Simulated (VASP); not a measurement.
Write the native input for VASP 6.6.1 that does the following.

```
Task                   : single point
Functional             : PBE
Potentials or basis    : VASP PAW PBE potentials, release 64 (Sb)
Cutoff                 : 520 eV
k mesh                 : 2 × 2 × 2
Occupations            : gaussian, width 0.1 eV
Spin                   : no spin polarisation
Dipole correction      : no
Further INCAR settings : ALGO = Normal; EDIFF = 1e-06; NBANDS = 42
```

The structure of Sb lies in POSCAR:

```
Sb
1.0
   -5.5547199184     -3.6891767667     -1.8773379988
    0.4037726097      6.5918465191     -1.7582055638
    5.3885666354     -3.1907711348     -7.8607591663
Sb
12
Direct
    0.6793211147      0.1677040480      0.8765121173
    0.1794166506      0.6679309596      0.3765584350
    0.2081120367      0.9390155983      0.7833009504
    0.7082359203      0.4390801602      0.2830795890
    0.2380168655      0.0900128487      0.5174774448
    0.7382861839      0.5899332262      0.0172714168
    0.8206608630      0.3322166462      0.6234112247
    0.3207930053      0.8323134022      0.1234467895
    0.2916761031      0.5607667746      0.7169162541
    0.7919204077      0.0609897506      0.2167308219
    0.2618891516      0.4099905424      0.9827246165
    0.7616716977      0.9100460430      0.4825703399
```

These files were run (other wordings do the same):

INCAR

```
SYSTEM = Sb
ALGO = Normal ; EDIFF = 1E-6
ENCUT = 520 ; GGA = PE
ISIF = 2 ; ISMEAR = 0
LASPH = .True. ; LCHARG = .False.
LREAL = .False. ; LWAVE = .False.
NBANDS = 42 ; NELM = 80
PREC = Accurate ; SIGMA = 0.1
```

KPOINTS

```
k-points
0
Gamma
  2 2 2
  0 0 0
```

Potentials or basis: VASP PAW PBE potentials, release 64 (Sb).

Launch:

```sh
$ cat potpaw_PBE.64/Sb/POTCAR > POTCAR
$ mpirun -np 1 vasp_std > vasp.out
```

It gave:

The pressure is 0.1 GPa and the largest force is 0.044 eV/Å.

Caveat: the k points lie up to 0.53 Å⁻¹ apart.

Wall time 2.5 min on 1 thread of Intel(R) Xeon(R) Platinum 8488C (Sapphire Rapids), on a shared host, peak memory 0.52 GiB.
